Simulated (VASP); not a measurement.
A run of VASP 6.6.1 is set up as follows.

File INCAR:

```
SYSTEM = WSO
  PREC = Accurate
  ENCUT = 520
  EDIFF = 1E-6
  ISMEAR = -1
  SIGMA = 0.02
  LREAL = .FALSE.
  LASPH = .TRUE.
  NELM = 80
  ALGO = Normal
  ISIF = 2
  LWAVE = .FALSE.
  LCHARG = .FALSE.
  LDIPOL = .TRUE.
  IDIPOL = 3
  DIPOL = 0.5 0.5 0.298
  GGA = PE
  NBANDS = 20
```

File KPOINTS:

```
Automatic mesh
0
G
  12 12 1
  0 0 0
```

The input POSCAR:

```
WSO
1.0
    2.9920685194      0.0074801713      0.0000000000
   -1.4895562413      2.5874672620      0.0000000000
    0.0000000000      0.0000000000     30.2124244000
W O S
1 1 1
Direct
    0.3330724736      0.6666696645      0.3030696061
    0.6669162440      0.3333339939      0.3412654844
    0.6666779491      0.3333296749      0.2493369844
```

Potentials or basis: VASP PAW PBE potentials, release 64 (W_sv, O, S).

Command:

```console
$ cat potpaw_PBE.64/W_sv/POTCAR potpaw_PBE.64/O/POTCAR potpaw_PBE.64/S/POTCAR > POTCAR
$ mpirun -np 1 vasp_std > vasp.out
```

(1) Estimate the largest force.

(2) Estimate the band gap on the k mesh.

Results:

(1) 0.523 eV/Å.

(2) 1.54 eV (least direct gap 2.35 eV).

Caveat: the cell differs from its parent crystal (shear xy strain +0.5%); spin-orbit coupling is left out, which moves the levels of the heavy elements.

Cost: the PBE single point behind this (3 atoms in its input) took 11 min on one MPI rank of AMD EPYC 7R13 (Zen 3). The host was shared with other jobs.
